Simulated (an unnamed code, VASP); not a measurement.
**Two plane-wave programs on W16F**

```
W F
1.0
     6.32000    0.00000    0.00000
     0.00000    6.32000    0.00000
     0.00000    0.00000    6.32000
W F
16 1
Cartesian
  0.1755 0.0007 0.1333
  2.9778 0.0006 0.1358
  0.0076 3.1607 0.0059
  0.0102 0.0008 3.1405
  1.5768 1.6130 1.6055
  3.1469 3.1607 0.0064
  3.1441 0.0008 3.1402
  4.7373 1.5937 1.5938
  0.0298 3.1609 3.1290
  1.5768 4.7084 1.6055
  1.5776 1.5910 4.7281
  3.1253 3.1609 3.1290
  4.7373 4.7280 1.5938
  4.7377 1.7602 4.6005
  1.5775 4.7305 4.7282
  4.7376 4.5618 4.6013
  4.7350 0.0015 5.5259
```

Alike in both runs: functional PBE; k mesh 2 × 2 × 2; occupations fermi-dirac, width 0.15 eV; no spin polarisation.

The unnamed code relaxed the structure, and its values are those at the end. VASP's run is a single point on that final structure, the one shown.

```csv
,VASP,unnamed code
version,VASP 6.6.1,unnamed code
potentials or method,"VASP PAW PBE potentials, release 64 (W_sv, F)","scalar-relativistic, plane waves, PAW"
plane-wave cutoff (eV),520,420
valence electrons in the cell,231,231
```

VASP gave:

```
rms of the force components (eV/Å) : 0.037
```

Q: Estimate the unnamed code's values.

A: rms of the force components (eV/Å): 0.010.

The functional is the same, so the differences come from potentials, cutoffs and numerics.

The k mesh is coarse, so the values compare programs but aren't converged. Neither program's run includes spin-orbit coupling.

Time and hardware:

- unnamed code: 21 s of wall time on 2 threads of an Intel Xeon Platinum 8375C (Ice Lake), started by `dft run input.yaml --threads 2 --pin off --max-ram 5120MiB --backend cpu --events-out ev --progress --plain --runs-dir out`.

Each time is that of a single run on a shared host, so it is rough. The unnamed code's time covers its whole relaxation, of 5 steps. The unnamed code was a development build. These times show the scale of the cost.
